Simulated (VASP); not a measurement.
# NdS5 in VASP: a series of runs

The runs below take NdS5 through single point, relaxation of cell and atoms, with PBE.

Everything below comes from runs of VASP 6.6.1. Logs are shortened: lines on timing, memory, paths and dates and some standing lists are left out, and cuts for length are marked.

### 1 The cell of the first run

The typed cell holds 6 atoms: a = 5.726 Å, b = 5.726 Å, c = 5.726 Å, α = 81.29°, β = 81.29°, γ = 81.29°.

The cell was built from a structure type or drawn by symmetry, and may not be a known phase.

### 2 Single point, PBE

The input, INCAR:

```
ALGO = Normal ; EDIFF = 1E-6
ENCUT = 500 ; GGA = PE
GGA_COMPAT = F ; ISIF = 2
ISMEAR = 0 ; LASPH = T
LCHARG = T ; LELF = T
LMAXMIX = 6 ; LREAL = F
LVHAR = T ; LWAVE = F
NBANDS = 30 ; NELM = 200
PREC = Accurate ; SIGMA = 0.1
```

The input, KPOINTS:

```
k-points
0
Gamma
  3 3 3
```

The input, POSCAR:

```
NdS5
1.0
    3.7299059389      2.1534621979      3.7739393327
   -3.7299059389      2.1534621979      3.7739393327
    0.0000000000     -4.3069243957      3.7739393327
Nd S
1 5
Direct
    0.5000000000      0.5000000000      0.5000000000
    0.5002451487      0.4997548513      0.0000000000
    0.4997548513      0.0000000000      0.5002451487
    0.0000000000      0.5002451487      0.4997548513
    0.2476025700      0.2476025700      0.2476025700
    0.7523974300      0.7523974300      0.7523974300
```

Potentials or basis: VASP PAW PBE potentials, release 64 (Nd_3, S), 4f in core.

On the command line:

```bash
$ cat potpaw_PBE.64/Nd_3/POTCAR potpaw_PBE.64/S/POTCAR > POTCAR
$ mpirun -np 1 vasp_std > vasp.out
```

OUTCAR:

```text
EDIFF = 1E-6
   ENCUT = 500
   GGA = PE
   ISIF = 2
   ISMEAR = 0
   LASPH = T
   LREAL = F
   NELM = 200
   PREC = Accurate

 ion  position               nearest neighbor table
   1  0.500  0.500  0.500-   5 2.86   6 2.86   2 2.86   2 2.86   3 2.86   4 2.86   3 2.86   4 2.86

   2  0.500  0.500  0.000-   5 2.36   6 2.36   1 2.86   1 2.86
   3  0.500  0.000  0.500-   5 2.36   6 2.36   1 2.86   1 2.86
   4  0.000  0.500  0.500-   6 2.36   5 2.36   1 2.86   1 2.86
   5  0.248  0.248  0.248-   3 2.36   4 2.36   2 2.36   1 2.86
   6  0.752  0.752  0.752-   4 2.36   3 2.36   2 2.36   1 2.86

  LATTYP: Found a trigonal (rhomboedric) cell.
 ALAT       =     5.7264487981
 COS(alpha) =     0.1514938556

  Lattice vectors:

 A1 = (   3.7299059389,   2.1534621979,   3.7739393327)
 A2 = (  -3.7299059389,   2.1534621979,   3.7739393327)
 A3 = (   0.0000000000,  -4.3069243957,   3.7739393327)

Analysis of symmetry for initial positions (statically):
=====================================================================
 Subroutine PRICEL returns:
 Original cell was already a primitive cell.

 Routine SETGRP: Setting up the symmetry group for a
 trigonal (rhombohedral) supercell.

 Subroutine GETGRP returns: Found  6 space group operations
 (whereof  6 operations were pure point group operations)
 out of a pool of 12 trial point group operations.

The static configuration has the point symmetry D_3 .

Analysis of symmetry for dynamics (positions and initial velocities):
=====================================================================
 Subroutine PRICEL returns:
 Original cell was already a primitive cell.

 Routine SETGRP: Setting up the symmetry group for a
 trigonal (rhombohedral) supercell.

 Subroutine GETGRP returns: Found  6 space group operations
 (whereof  6 operations were pure point group operations)
 out of a pool of 12 trial point group operations.

The dynamic configuration has the point symmetry D_3 .

 Subroutine INISYM returns: Found  6 space group operations
 (whereof  6 operations are pure point group operations),
 and found     1 'primitive' translations

----------------------------------------------------------------------------------------

                                     Primitive cell

  volume of cell :     181.8785

  direct lattice vectors                    reciprocal lattice vectors
     3.729905939  2.153462198  3.773939333     0.134051638  0.077394749  0.088325038
    -3.729905939  2.153462198  3.773939333    -0.134051638  0.077394749  0.088325038
     0.000000000 -4.306924396  3.773939333     0.000000000 -0.154789498  0.088325038

  length of vectors
     5.726448798  5.726448798  5.726448798     0.178216444  0.178216444  0.178216444

  position of ions in fractional coordinates (direct lattice)
     0.500000000  0.500000000  0.500000000
     0.500245149  0.499754851  0.000000000
     0.499754851  1.000000000  0.500245149
     1.000000000  0.500245149  0.499754851
     0.247602570  0.247602570  0.247602570
     0.752397430  0.752397430  0.752397430

  ion indices of the primitive-cell ions
   primitive index   ion index
                 1           1
                 2           2
                 3           3
                 4           4
                 5           5
                 6           6

----------------------------------------------------------------------------------------

 KPOINTS: k-points

Automatic generation of k-mesh.
 Grid dimensions read from file:
 generate k-points for:    3    3    3

 Generating k-lattice:

  Cartesian coordinates                     Fractional coordinates (reciprocal lattice)
     0.044683879  0.025798250  0.029441679     0.333333333 -0.000000000 -0.000000000
    -0.044683879  0.025798250  0.029441679    -0.000000000  0.333333333 -0.000000000
     0.000000000 -0.051596499  0.029441679     0.000000000  0.000000000  0.333333333

  Length of vectors
     0.059405481  0.059405481  0.059405481

  Shift w.r.t. Gamma in fractional coordinates (k-lattice)
     0.000000000  0.000000000  0.000000000

 Subroutine IBZKPT returns following result:
 ===========================================

 Found      6 irreducible k-points:

 Following reciprocal coordinates:
            Coordinates               Weight
  0.000000  0.000000  0.000000      1.000000
  0.333333 -0.000000  0.000000      6.000000
  0.333333  0.333333  0.000000      6.000000
 -0.333333  0.333333  0.000000      6.000000
  0.333333  0.333333  0.333333      2.000000
 -0.333333  0.333333  0.333333      6.000000
   k-points           NKPTS =      6   k-points in BZ     NKDIM =      6   number of bands    NBANDS=     30
   number of dos      NEDOS =    301   number of ions     NIONS =      6
   total plane-waves  NPLWV =  74088
   dimension x,y,z NGX =    42 NGY =   42 NGZ =   42
   dimension x,y,z NGXF=    84 NGYF=   84 NGZF=   84
   ions per type =               1   5
   NGX,Y,Z   is equivalent  to a cutoff of  12.19, 12.19, 12.19 a.u.
   NGXF,Y,Z  is equivalent  to a cutoff of  24.39, 24.39, 24.39 a.u.
 SYSTEM =  unknown system
   PREC   = accura    normal or accurate (medium, high low for compatibility)
   ISTART =      0    job   : 0-new  1-cont  2-samecut
   ICHARG =      2    charge: 1-file 2-atom 10-const
   ISPIN  =      1    spin polarized calculation?
   LNONCOLLINEAR =      F non collinear calculations
   LSORBIT =      F    spin-orbit coupling
   LASPH  =      T    aspherical Exc in radial PAW
   ENCUT  =  500.0 eV  36.75 Ry    6.06 a.u.  10.44 10.44 10.44*2*pi/ulx,y,z
   NELM   =    200;   NELMIN=  2; NELMDL= -5     # of ELM steps
   EDIFF  = 0.1E-05   stopping-criterion for ELM
   LREAL  =      F    real-space projection
   EDIFFG = 0.1E-04   stopping-criterion for IOM
   NSW    =      0    number of steps for IOM
   IBRION =     -1    ionic relax: 0-MD 1-quasi-New 2-CG
   NFREE  =      0    steps in history (QN), initial steepest desc. (CG)
   ISIF   =      2    stress and relaxation
   ISYM   =      2    0-nonsym 1-usesym 2-fastsym
   POTIM  = 0.5000    time-step for ionic-motion
   TEBEG  =    0.0;   TEEND  =   0.0 temperature during run
   PSTRESS=    0.0 pullay stress
   NELECT =      41.0000    total number of electrons
   NUPDOWN=      -1.0000    fix difference up-down
   EMIN   =  10.00;   EMAX   =-10.00  energy-range for DOS
   EFERMI =   0.00;   METHOD = LEGACY
   ISMEAR =     0;   SIGMA  =   0.10  broadening in eV -4-tet -1-fermi 0-gaus
   EFERMI_NEDOS =   21; number of points for ismear=-14 and -15
   IALGO  =     38    algorithm
   IMIX   =      4    mixing-type and parameters
     AMIX     =   0.40;   BMIX     =  1.00
     AMIX_MAG =   1.60;   BMIX_MAG =  1.00
  volume/ion in A,a.u.               =      30.31       204.56
  Fermi-wavevector in a.u.,A,eV,Ry     =   0.996343  1.882816 13.506504  0.992700
  Thomas-Fermi vector in A             =   2.128425
   LORBIT       =      0    0 simple, 1 ext, 2 COOP (PROOUT), +10 PAW based schemes
   GGA     = PE    functional components
   LHFCALC =     F    Hartree Fock is set to
   AEXX    =    0.0000 exact exchange contribution
   IVDW    =     0    specifies the selected vdW correction
   LEPSILON=     F    determine dielectric tensor
   LRPA    =     F    only Hartree local field effects (RPA)
 non-spin polarized calculation
 Gauss-broadening in eV      SIGMA  =   0.10
  energy-cutoff  :      500.00
  volume of cell :      181.88
 maximum number of plane-waves:      4646
 NGX is ok and might be reduce to    42
   NGX = 21   NGY = 21   NGZ = 21

 number of electron      41.0000001 magnetization

 Free energy of the ion-electron system (eV)
  ---------------------------------------------------
  ext. energy  EPLUGINS =         0.00000000
  ---------------------------------------------------
  free energy    TOTEN  =       -28.32774152 eV

  energy without entropy =      -28.27965447  energy(sigma->0) =      -28.30369800

 E-fermi :   1.2712     XC(G=0):  -7.8101

 val. band max:        1.2680429781   @ k =   0.3333  -0.0000   0.0000
 cond. band min:       1.3550305969   @ k =  -0.3333   0.3333   0.0000
 fundamental gap:      0.0869876188
 Fermi energy:         1.2711874186

 k-point     1 :       0.0000    0.0000    0.0000
  band No.  band energies     occupation
      1     -36.2491      2.00000
      2     -17.5903      2.00000
      3     -17.4175      2.00000
      4     -17.4175      2.00000
      5     -13.3310      2.00000
      6     -11.4463      2.00000
[... 22 lines left out ...]
     29       5.3522      0.00000
     30       6.0493      0.00000

 k-point     2 :       0.3333   -0.0000    0.0000
  band No.  band energies     occupation
      1     -36.2489      2.00000
      2     -17.6276      2.00000
      3     -17.4395      2.00000
      4     -17.4169      2.00000
      5     -13.1018      2.00000
      6     -12.0281      2.00000
[... 22 lines left out ...]
     29       6.1806      0.00000
     30       7.2521      0.00000

 k-point     3 :       0.3333    0.3333    0.0000
  band No.  band energies     occupation
      1     -36.2487      2.00000
      2     -17.6586      2.00000
      3     -17.4575      2.00000
      4     -17.4261      2.00000
      5     -12.9108      2.00000
      6     -12.1410      2.00000
[... 22 lines left out ...]
     29       7.3643      0.00000
     30       7.5096      0.00000

 k-point     4 :      -0.3333    0.3333    0.0000
  band No.  band energies     occupation
      1     -36.2487      2.00000
      2     -17.6578      2.00000
      3     -17.4585      2.00000
      4     -17.4259      2.00000
      5     -12.7991      2.00000
      6     -12.3570      2.00000
[... 22 lines left out ...]
     29       7.4648      0.00000
     30       7.5432      0.00000

 k-point     5 :       0.3333    0.3333    0.3333
  band No.  band energies     occupation
      1     -36.2485      2.00000
      2     -17.6864      2.00000
      3     -17.4568      2.00000
      4     -17.4567      2.00000
      5     -12.8768      2.00000
      6     -11.6879      2.00000
[... 22 lines left out ...]
     29       7.3073      0.00000
     30       7.7999      0.00000

 k-point     6 :      -0.3333    0.3333    0.3333
  band No.  band energies     occupation
      1     -36.2485      2.00000
      2     -17.6850      2.00000
      3     -17.4580      2.00000
      4     -17.4568      2.00000
      5     -12.6466      2.00000
      6     -12.2899      2.00000
[... 22 lines left out ...]
     29       7.4926      0.00000
     30       7.6244      0.00000

------------------------ aborting loop because EDIFF is reached ----------------------------------------

  FORCE on cell =-STRESS in cart. coord.  units (eV):
  Direction    XX          YY          ZZ          XY          YZ          ZX
  --------------------------------------------------------------------------------------
  -------------------------------------------------------------------------------------
  Total        0.1551840      0.1551840     -0.1924576      0.0000000     -0.0000000      0.0000000
  in kB        1.3670245      1.3670245     -1.6953695      0.0000000     -0.0000000      0.0000000
  external PRESSURE =       0.3462265 kB  Pullay stress =       0.0000000 kB

 VOLUME and BASIS-vectors are now :
 -----------------------------------------------------------------------------
  energy-cutoff  :      500.00
  volume of cell :      181.88
      direct lattice vectors                 reciprocal lattice vectors
     3.729905939  2.153462198  3.773939333     0.134051638  0.077394749  0.088325038
    -3.729905939  2.153462198  3.773939333    -0.134051638  0.077394749  0.088325038
     0.000000000 -4.306924396  3.773939333     0.000000000 -0.154789498  0.088325038

 POSITION                                       TOTAL-FORCE (eV/Angst)
 -----------------------------------------------------------------------------------
      0.00000      0.00000      5.66091        -0.000000      0.000000      0.000000
      0.00183      2.15346      3.77394        -0.001343      0.000000     -0.000000
      1.86404     -1.07831      3.77394         0.000672      0.001163      0.000000
     -1.86587     -1.07515      3.77394         0.000672     -0.001163      0.000000
      0.00000      0.00000      2.80331        -0.000000      0.000000      0.027174
      0.00000      0.00000      8.51851        -0.000000     -0.000000     -0.027174
 -----------------------------------------------------------------------------------
    total drift:                                0.000000      0.000000     -0.000000

  FREE ENERGIE OF THE ION-ELECTRON SYSTEM (eV)
  ---------------------------------------------------
  free  energy   TOTEN  =       -28.3277415205 eV

  energy  without entropy=      -28.2796544712  energy(sigma->0) =      -28.30369800
```

Run time: 23 s. Hardware: 1 thread of Intel Xeon 6975P-C (Granite Rapids), shared host; peak memory 0.25 GiB.

What came out:

```
Free energy            : -28.3277 eV
Pressure               : 0.0 GPa
Largest force          : 0.027 eV/Å
Band gap on the k mesh : zero (an odd number of electrons rules out a gap without spin polarisation)
```

Forces in eV/Å, atoms in the order of the input:
```
Nd   0.000  0.000  0.000
S   -0.001  0.000  0.000
S    0.001  0.001  0.000
S    0.001 -0.001  0.000
S    0.000  0.000  0.027
S    0.000  0.000 -0.027
```

Stress tensor (GPa, compression positive):
```
 0.14  0.00  0.00
 0.00  0.14  0.00
 0.00  0.00 -0.17
```

Levels at points of the mesh, in eV from the Fermi level:
| k point | band 18 | band 19 | band 20 | band 21 | band 22 | band 23 | band 24 | band 25 |
| --- | --- | --- | --- | --- | --- | --- | --- | --- |
| (0.00, 0.00, 0.00) | -1.08 | -1.08 | -0.71 | -0.67 | 2.13 | 2.13 | 2.97 | 3.62 |

Caveat: the k points lie up to 0.37 Å⁻¹ apart, too coarse for converged energies and pressures of a metal; spin-orbit coupling is left out, which moves the levels of the heavy elements; the 4f electrons are frozen in the core, so they carry no moment and show no levels; the run has no spin polarisation. Spin polarisation is off, so any magnetic state and its effect on volume and gap are missing.

(Part 1 of 2 ends here.)
